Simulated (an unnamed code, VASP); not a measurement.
**Pd: VASP beside the unnamed code**

```
Pd
1.0
     0.00000    1.91997    1.91997
     1.91997    0.00000    1.91997
     1.91997    1.91997    0.00000
Pd
1
Direct
  0.00000 0.00000 0.00000
```

Alike in both runs: functional LDA; k mesh 16 × 16 × 16; occupations gaussian, width 0.1 eV; no spin polarisation.

The unnamed code relaxed the structure, and its values are those at the end. VASP's run is a single point on that final structure, the one shown.

```csv
,VASP,unnamed code
version,VASP 6.6.1,unnamed code
potentials or method,"VASP PAW LDA potentials, release 64 (Pd), cutoff 520 eV","scalar-relativistic, plane waves, PAW"
valence electrons in the cell,10,18
```

The unnamed code gave:

- gap on the k mesh at the Fermi level (eV): none
- pressure (GPa): 0.0

Q: What did VASP give for the same quantities?

A: gap on the k mesh at the Fermi level (eV): none; pressure (GPa): 0.3.

LDA's correlation is that of Perdew and Zunger in VASP and of Perdew and Wang (1992) in the unnamed code. A gap of «none» marks a metal or a gap that the smearing closes. VASP's potentials hold 10 valence electrons a cell and the unnamed code's 18, so a difference there can come from the potentials and not from the codes.

Run times:

|  | VASP | unnamed code |
| --- | --- | --- |
| wall time | not given | 1.8 s |
| run on | 1 core | 4 threads |
| processor | Intel Xeon 6975P-C | Arm Neoverse V2 |
| launch command | `mpirun -np 1 vasp_std > vasp.out` | `dft run input.yaml --threads 4 --pin off --max-ram 10240MiB --backend cpu --events-out ev --progress --plain --runs-dir out` |

Each time is that of a single run on a host shared with other jobs, which can slow it. The unnamed code's time covers its whole relaxation, of 4 steps. The unnamed code was a development build.
